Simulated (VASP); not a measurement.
# Ti3Se (Im-3m) in VASP: single point with PBE

Aim: the single point of Ti3Se with PBE.

Program: VASP 6.6.1. These are calculated values, not measurements. Logs are shortened: lines on timing, memory, paths and dates and some standing lists are left out, and cuts for length are marked.

### 1 The cell of the first run

Symmetry: Im-3m, No. 229, cubic system. The conventional cell has a = 5.290 Å, b = 5.290 Å, c = 5.290 Å, α = 90.00°, β = 90.00°, γ = 90.00°. Ti (site symmetry 4/mmm) has 4 Ti at 2.65 Å and 2 Se at 2.65 Å within 3.5 Å. Se (site symmetry m-3m) has 6 Ti at 2.65 Å within 3.5 Å.

### 2 Single point, PBE

INCAR reads:

```
SYSTEM = Ti3Se
ALGO = Normal ; EDIFF = 1E-6
ENCUT = 500 ; GGA = PE
GGA_COMPAT = .FALSE. ; ISIF = 2
ISMEAR = 0 ; LASPH = .TRUE.
LCHARG = .FALSE. ; LREAL = .FALSE.
LWAVE = .FALSE. ; NBANDS = 29
NELM = 120 ; PREC = Accurate
SIGMA = 0.1
```

KPOINTS reads:

```
k-points
0
G
  12 12 12
  0 0 0
```

POSCAR reads:

```
Ti3Se
1.0
   -2.6450562918      2.6450562918      2.6450562918
    2.6450562918     -2.6450562918      2.6450562918
    2.6450562918      2.6450562918     -2.6450562918
Ti Se
3 1
Direct
    0.0000000000      0.5000000000      0.5000000000
    0.5000000000      0.0000000000      0.5000000000
    0.5000000000      0.5000000000      0.0000000000
    0.0000000000      0.0000000000      0.0000000000
```

Potentials or basis: VASP PAW PBE potentials, release 64 (Ti_sv, Se).

Command:

```sh
$ cat potpaw_PBE.64/Ti_sv/POTCAR potpaw_PBE.64/Se/POTCAR > POTCAR
$ mpirun -np 1 vasp_std > vasp.out
```

OUTCAR:

```text
SYSTEM = Ti3Se
   EDIFF = 1E-6
   ENCUT = 500
   GGA = PE
   ISIF = 2
   ISMEAR = 0
   LASPH = .TRUE.
   LREAL = .FALSE.
   NELM = 120
   PREC = Accurate

 ion  position               nearest neighbor table
   1  0.000  0.500  0.500-   2 2.65   3 2.65   4 2.65   4 2.65   3 2.65   2 2.65
   2  0.500  0.000  0.500-   1 2.65   3 2.65   4 2.65   3 2.65   4 2.65   1 2.65
   3  0.500  0.500  0.000-   1 2.65   2 2.65   4 2.65   2 2.65   1 2.65   4 2.65
   4  0.000  0.000  0.000-   1 2.65   2 2.65   3 2.65   1 2.65   2 2.65   3 2.65

  LATTYP: Found a body centered cubic cell.
 ALAT       =     5.2901125836

  Lattice vectors:

 A1 = (  -2.6450562918,   2.6450562918,   2.6450562918)
 A2 = (   2.6450562918,  -2.6450562918,   2.6450562918)
 A3 = (   2.6450562918,   2.6450562918,  -2.6450562918)

Analysis of symmetry for initial positions (statically):
=====================================================================
 Subroutine PRICEL returns:
 Original cell was already a primitive cell.

 Routine SETGRP: Setting up the symmetry group for a
 body centered cubic supercell.

 Subroutine GETGRP returns: Found 48 space group operations
 (whereof 48 operations were pure point group operations)
 out of a pool of 48 trial point group operations.

The static configuration has the point symmetry O_h .

Analysis of symmetry for dynamics (positions and initial velocities):
=====================================================================
 Subroutine PRICEL returns:
 Original cell was already a primitive cell.

 Routine SETGRP: Setting up the symmetry group for a
 body centered cubic supercell.

 Subroutine GETGRP returns: Found 48 space group operations
 (whereof 48 operations were pure point group operations)
 out of a pool of 48 trial point group operations.

The dynamic configuration has the point symmetry O_h .

 Subroutine INISYM returns: Found 48 space group operations
 (whereof 48 operations are pure point group operations),
 and found     1 'primitive' translations

----------------------------------------------------------------------------------------

                                     Primitive cell

  volume of cell :      74.0227

  direct lattice vectors                    reciprocal lattice vectors
    -2.645056292  2.645056292  2.645056292     0.000000000  0.189031894  0.189031894
     2.645056292 -2.645056292  2.645056292     0.189031894  0.000000000  0.189031894
     2.645056292  2.645056292 -2.645056292     0.189031894  0.189031894  0.000000000

  length of vectors
     4.581371886  4.581371886  4.581371886     0.267331468  0.267331468  0.267331468

  position of ions in fractional coordinates (direct lattice)
     0.000000000  0.500000000  0.500000000
     0.500000000  0.000000000  0.500000000
     0.500000000  0.500000000  0.000000000
     0.000000000  0.000000000  0.000000000

  ion indices of the primitive-cell ions
   primitive index   ion index
                 1           1
                 2           2
                 3           3
                 4           4

----------------------------------------------------------------------------------------

 KPOINTS: k-points

Automatic generation of k-mesh.
 Grid dimensions read from file:
 generate k-points for:   12   12   12

 Generating k-lattice:

  Cartesian coordinates                     Fractional coordinates (reciprocal lattice)
     0.000000000  0.015752658  0.015752658     0.083333333  0.000000000  0.000000000
     0.015752658  0.000000000  0.015752658     0.000000000  0.083333333  0.000000000
     0.015752658  0.015752658  0.000000000     0.000000000  0.000000000  0.083333333

  Length of vectors
     0.022277622  0.022277622  0.022277622

  Shift w.r.t. Gamma in fractional coordinates (k-lattice)
     0.000000000  0.000000000  0.000000000

 Subroutine IBZKPT returns following result:
 ===========================================

 Found     72 irreducible k-points:

 Following reciprocal coordinates:
            Coordinates               Weight
  0.000000  0.000000  0.000000      1.000000
  0.083333  0.000000  0.000000     12.000000
  0.166667  0.000000  0.000000     12.000000
  0.250000  0.000000  0.000000     12.000000
  0.333333  0.000000  0.000000     12.000000
  0.416667  0.000000  0.000000     12.000000
[... 16 lines left out ...]
  0.333333  0.083333  0.083333     24.000000
  0.416667  0.083333  0.083333     12.000000
 [... further k-points ...]
   k-points           NKPTS =     72   k-points in BZ     NKDIM =     72   number of bands    NBANDS=     29
   number of dos      NEDOS =    301   number of ions     NIONS =      4
   total plane-waves  NPLWV =  46656
   dimension x,y,z NGX =    36 NGY =   36 NGZ =   36
   dimension x,y,z NGXF=    72 NGYF=   72 NGZF=   72
   ions per type =               3   1
   NGX,Y,Z   is equivalent  to a cutoff of  13.06, 13.06, 13.06 a.u.
   NGXF,Y,Z  is equivalent  to a cutoff of  26.13, 26.13, 26.13 a.u.
 SYSTEM =  Ti3Se
   PREC   = accura    normal or accurate (medium, high low for compatibility)
   ISTART =      0    job   : 0-new  1-cont  2-samecut
   ICHARG =      2    charge: 1-file 2-atom 10-const
   ISPIN  =      1    spin polarized calculation?
   LNONCOLLINEAR =      F non collinear calculations
   LSORBIT =      F    spin-orbit coupling
   LASPH  =      T    aspherical Exc in radial PAW
   ENCUT  =  500.0 eV  36.75 Ry    6.06 a.u.   8.35  8.35  8.35*2*pi/ulx,y,z
   NELM   =    120;   NELMIN=  2; NELMDL= -5     # of ELM steps
   EDIFF  = 0.1E-05   stopping-criterion for ELM
   LREAL  =      F    real-space projection
[... 7 lines left out ...]
   TEBEG  =    0.0;   TEEND  =   0.0 temperature during run
   PSTRESS=    0.0 pullay stress
   NELECT =      42.0000    total number of electrons
   NUPDOWN=      -1.0000    fix difference up-down
   EMIN   =  10.00;   EMAX   =-10.00  energy-range for DOS
   EFERMI =   0.00;   METHOD = LEGACY
   ISMEAR =     0;   SIGMA  =   0.10  broadening in eV -4-tet -1-fermi 0-gaus
   EFERMI_NEDOS =   21; number of points for ismear=-14 and -15
   IALGO  =     38    algorithm
   IMIX   =      4    mixing-type and parameters
     AMIX     =   0.40;   BMIX     =  1.00
     AMIX_MAG =   1.60;   BMIX_MAG =  1.00
  volume/ion in A,a.u.               =      18.51       124.88
  Fermi-wavevector in a.u.,A,eV,Ry     =   1.355303  2.561151 24.991804  1.836846
  Thomas-Fermi vector in A             =   2.482402
   LORBIT       =      0    0 simple, 1 ext, 2 COOP (PROOUT), +10 PAW based schemes
   GGA     = PE    functional components
   LHFCALC =     F    Hartree Fock is set to
   AEXX    =    0.0000 exact exchange contribution
   IVDW    =     0    specifies the selected vdW correction
   LEPSILON=     F    determine dielectric tensor
   LRPA    =     F    only Hartree local field effects (RPA)
 non-spin polarized calculation
 Gauss-broadening in eV      SIGMA  =   0.10
  energy-cutoff  :      500.00
  volume of cell :       74.02
 maximum number of plane-waves:      1926
 NGX is ok and might be reduce to    36

 number of electron      42.0000003 magnetization

 Free energy of the ion-electron system (eV)
  ---------------------------------------------------
  ext. energy  EPLUGINS =         0.00000000
  ---------------------------------------------------
  free energy    TOTEN  =       -26.09543039 eV

  energy without entropy =      -26.05346133  energy(sigma->0) =      -26.07444586

 E-fermi :   7.7197     XC(G=0): -11.0106

 val. band max:        7.7184698403   @ k =   0.4167   0.1667   0.0000
 cond. band min:       7.7243545896   @ k =  -0.3333   0.5000   0.0833
 fundamental gap:      0.0058847493
 Fermi energy:         7.7196608924

 k-point     1 :       0.0000    0.0000    0.0000
  band No.  band energies     occupation
      1     -49.0491      2.00000
      2     -48.8693      2.00000
      3     -48.8693      2.00000
      4     -25.5938      2.00000
      5     -25.5938      2.00000
      6     -25.5938      2.00000
[... 21 lines left out ...]
     28      10.2450      0.00000
     29      10.8031      0.00000

 k-point     2 :       0.0833    0.0000    0.0000
  band No.  band energies     occupation
      1     -49.0463      2.00000
      2     -48.8720      2.00000
      3     -48.8694      2.00000
      4     -25.5941      2.00000
      5     -25.5813      2.00000
      6     -25.5804      2.00000
[... 21 lines left out ...]
     28      10.3221      0.00000
     29      10.7275      0.00000

 k-point     3 :       0.1667    0.0000    0.0000
  band No.  band energies     occupation
      1     -49.0383      2.00000
      2     -48.8799      2.00000
      3     -48.8697      2.00000
      4     -25.5948      2.00000
      5     -25.5446      2.00000
      6     -25.5412      2.00000
[... 21 lines left out ...]
     28      10.3072      0.00000
     29      10.6339      0.00000

 k-point     4 :       0.2500    0.0000    0.0000
  band No.  band energies     occupation
      1     -49.0258      2.00000
      2     -48.8923      2.00000
      3     -48.8702      2.00000
      4     -25.5958      2.00000
      5     -25.4863      2.00000
      6     -25.4792      2.00000
[... 21 lines left out ...]
     28      10.5522      0.00000
     29      10.6252      0.00000

 k-point     5 :       0.3333    0.0000    0.0000
  band No.  band energies     occupation
      1     -49.0105      2.00000
      2     -48.9075      2.00000
      3     -48.8707      2.00000
      4     -25.5968      2.00000
      5     -25.4138      2.00000
      6     -25.4005      2.00000
[... 21 lines left out ...]
     28      10.1271      0.00000
     29      10.2577      0.00000
[... 510 lines left out ...]
     28      10.1435      0.00000
     29      10.1579      0.00000

 k-point    22 :       0.2500    0.0833    0.0833
  band No.  band energies     occupation
      1     -49.0044      2.00000
      2     -48.9059      2.00000
      3     -48.8786      2.00000
      4     -25.5452      2.00000
      5     -25.4110      2.00000
      6     -25.3988      2.00000
[... 21 lines left out ...]
     28      10.0990      0.00000
     29      10.1282      0.00000

 k-point    23 :       0.3333    0.0833    0.0833
  band No.  band energies     occupation
      1     -48.9884      2.00000
      2     -48.9217      2.00000
      3     -48.8790      2.00000
      4     -25.5459      2.00000
      5     -25.3705      2.00000
      6     -25.3280      2.00000
[... 21 lines left out ...]
     28       9.9078      0.00000
     29      10.1543      0.00000

 k-point    24 :       0.4167    0.0833    0.0833
  band No.  band energies     occupation
      1     -48.9802      2.00000
      2     -48.9299      2.00000
      3     -48.8791      2.00000
      4     -25.5461      2.00000
      5     -25.3698      2.00000
      6     -25.3218      2.00000
[... 21 lines left out ...]
     28       9.8149      0.00000
     29      10.1618      0.00000

 [... further k-points ...]
[... 5 lines left out ...]
  --------------------------------------------------------------------------------------
  -------------------------------------------------------------------------------------
  Total       -0.0068821     -0.0068821     -0.0068821      0.0000000      0.0000000     -0.0000000
  in kB       -0.1489580     -0.1489580     -0.1489580      0.0000000      0.0000000     -0.0000000
  external PRESSURE =      -0.1489580 kB  Pullay stress =       0.0000000 kB

 VOLUME and BASIS-vectors are now :
 -----------------------------------------------------------------------------
  energy-cutoff  :      500.00
  volume of cell :       74.02
      direct lattice vectors                 reciprocal lattice vectors
    -2.645056292  2.645056292  2.645056292     0.000000000  0.189031894  0.189031894
     2.645056292 -2.645056292  2.645056292     0.189031894  0.000000000  0.189031894
     2.645056292  2.645056292 -2.645056292     0.189031894  0.189031894  0.000000000

 POSITION                                       TOTAL-FORCE (eV/Angst)
 -----------------------------------------------------------------------------------
      2.64506      0.00000      0.00000         0.000000     -0.000000     -0.000000
      0.00000      2.64506      0.00000        -0.000000      0.000000     -0.000000
      0.00000      0.00000      2.64506        -0.000000      0.000000      0.000000
      0.00000      0.00000      0.00000         0.000000     -0.000000      0.000000
 -----------------------------------------------------------------------------------
    total drift:                                0.000000      0.000000     -0.000000

  FREE ENERGIE OF THE ION-ELECTRON SYSTEM (eV)
  ---------------------------------------------------
  free  energy   TOTEN  =       -26.0954303932 eV

  energy  without entropy=      -26.0534613310  energy(sigma->0) =      -26.07444586
```

Wall time 2.4 min (1 thread of Intel Xeon (Emerald Rapids), shared host); peak memory 0.28 GiB.

What came out:

- Free energy: -26.0954 eV
- Pressure: 0.0 GPa
- Band gap on the k mesh: zero (bands 21 and 22 overlap by 1.50 eV)
